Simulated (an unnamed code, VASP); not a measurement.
## One calculation of HgTe, two programs

```
Hg Te
1.0
     4.76019    0.00000    0.00000
     0.00000    4.76019    0.00000
     0.00000    0.00000    5.06913
Hg Te
2 2
Direct
  0.00000 0.00000 0.00000
  0.50000 0.50000 0.00000
  0.00000 0.50000 0.34347
  0.50000 0.00000 0.65653
```

Alike in both runs: functional PBE; dispersion D3(BJ); k mesh 10 × 10 × 10; occupations gaussian, width 0.1 eV; no spin polarisation.

The unnamed code relaxed the structure, and its values are those at the end. VASP's run is a single point on that final structure, the one shown.

```csv
,VASP,unnamed code
version,VASP 6.6.1,unnamed code
potentials or method,"VASP PAW PBE potentials, release 64 (Hg, Te)","scalar-relativistic, plane waves, PAW"
plane-wave cutoff (eV),520,420
valence electrons in the cell,36,72
```

|  | VASP | unnamed code | unnamed code less VASP |
| --- | --- | --- | --- |
| gap on the k mesh at the Fermi level (eV) | none | none | - |
| pressure (GPa) | 0.1 | 0.0 | -0.10 |
| rms of the force components (eV/Å) | 0.014 | 0.001 | -0.0137 |

A gap of «none» marks a metal or a gap that the smearing closes. VASP's potentials hold 36 valence electrons a cell and the unnamed code's 72, so a difference there can come from the potentials and not from the codes.

Spin-orbit coupling is off throughout.

Time and hardware:

|  | unnamed code | VASP |
| --- | --- | --- |
| wall time | 84 s | not given |
| run on | 1 thread | 1 core |
| processor | Arm Neoverse V1 | Intel Xeon 6975P-C (Granite Rapids) |
| launch command | `dft run input.yaml --threads 1 --pin off --max-ram 3072MiB --backend cpu --events-out ev --progress --plain --runs-dir out` | `mpirun -np 1 vasp_std > vasp.out` |

Each run was timed once on a host shared with other jobs, which can slow it. The unnamed code's time covers its whole relaxation, of 2 steps. The unnamed code was a development build. These times show the scale of the cost.
